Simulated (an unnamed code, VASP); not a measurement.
# Rb3NaO2: VASP beside the unnamed code

```xyz
6
Lattice="4.0956 -4.8920 0.0000 4.0956 4.8920 0.0000 0.0000 0.0000 4.2843" Properties=species:S:1:pos:R:3 pbc="T T T"
Rb    4.0956    0.0000    0.0000
Rb    2.0478    2.4460    2.1422
Rb    2.0478   -2.4460    2.1422
Na    0.0000    0.0000    0.0000
O     4.0956   -2.6996    0.0000
O     4.0956    2.6996    0.0000
```

Alike in both runs: task single point; functional PBE; k mesh 4 × 4 × 4; occupations gaussian, width 0.1 eV; collinear spin.

|  | VASP | unnamed code |
| --- | --- | --- |
| version | VASP 6.6.1 | unnamed code |
| potentials or method | VASP PAW PBE potentials, release 64 (Rb_sv, Na_pv, O) | scalar-relativistic, plane waves, PAW |
| plane-wave cutoff (eV) | 520 | 420 |
| valence electrons in the cell | 46 | 48 |

|  | VASP | unnamed code | unnamed code less VASP |
| --- | --- | --- | --- |
| gap on the k mesh at the Fermi level (eV) | none | none | - |
| pressure (GPa) | 0.3 | 0.2 | -0.09 |
| traceless stress, the component that is largest in VASP (GPa) | 0.27 | 0.31 | +0.047 |
| rms of the force components (eV/Å) | 0.036 | 0.035 | -0.0013 |
| net moment per atom (μB) | 0.00 | 0.00 | 0.000 |

Atom by atom the forces differ by 0.001 eV/Å (rms over components). A gap of «none» marks a metal or a gap that the smearing closes. VASP's potentials hold 46 valence electrons a cell and the unnamed code's 48, so a difference there can come from the potentials and not from the codes. The unnamed code's warnings: seeded moment not kept.

The k mesh is coarse, so the values compare programs but aren't converged.

Cost of the runs:

|  | VASP | unnamed code |
| --- | --- | --- |
| wall time | not given | 51 s |
| run on | 1 core | 1 thread |
| processor | Intel Xeon 6975P-C (Granite Rapids) | Intel Xeon at 2.5 GHz (Skylake/Cascade Lake) |
| launch command | `mpirun -np 1 vasp_std > vasp.out` | `dft run input.yaml --threads 1 --pin off --max-ram 2560MiB --backend cpu --events-out ev --progress --plain --runs-dir out` |

Each run was timed once on a host shared with other jobs, which can slow it. A time includes anything else that the run computed. The unnamed code was a development build.
